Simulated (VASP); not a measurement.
Input of a VASP 6.6.1 run:

Contents of INCAR:

```
PREC = Accurate ; ENCUT = 500
EDIFF = 1E-6 ; ISMEAR = -1
SIGMA = 0.05 ; LREAL = F
LASPH = T ; NELM = 120
ALGO = Normal ; ISIF = 2
LWAVE = F ; LCHARG = F
GGA = RP ; NBANDS = 20
GGA_COMPAT = F
```

Contents of KPOINTS:

```
Automatic mesh
0
Gamma
  8 8 5
```

POSCAR

```
SnS2
1.0
    3.7397490975      0.0000000000      0.0000000000
   -1.8698745488      3.2387177222      0.0000000000
    0.0000000000      0.0000000000      7.6940968173
Sn S
1 2
Direct
    0.0000000000      0.0000000000      0.0000000000
    0.6666666667      0.3333333333      0.8076840977
    0.3333333333      0.6666666667      0.1923159023
```

Potentials or basis: VASP PAW PBE potentials, release 64 (Sn_d, S).

The run is started by

```sh
$ cat potpaw_PBE.64/Sn_d/POTCAR potpaw_PBE.64/S/POTCAR > POTCAR
$ mpirun -np 1 vasp_std > vasp.out
```

Q: Estimate the largest force.

A: 0.008 eV/Å.

Q: Estimate the band gap on the k mesh.

A: 1.62 eV (least direct gap 1.83 eV).

Q: Predict the pressure.

A: -0.1 GPa.

Forces in eV/Å, atoms in the order of the input:
```
Sn   0.000  0.000  0.000
S    0.000  0.000  0.008
S    0.000  0.000 -0.008
```

Caveat: the PAW data sets were made with another functional, which shifts forces and pressure a little; spin-orbit coupling is left out, which moves the levels of the heavy elements; this functional lacks dispersion, which binds layers or chains, so the pressure and a relaxed spacing across them are unreliable. A k mesh can miss the band edges.

The RPBE single point behind this (3 atoms in its input) took 51 s of wall time on one MPI rank of Intel Xeon Platinum 8375C (Ice Lake). The host was shared with other jobs, which can slow a run.
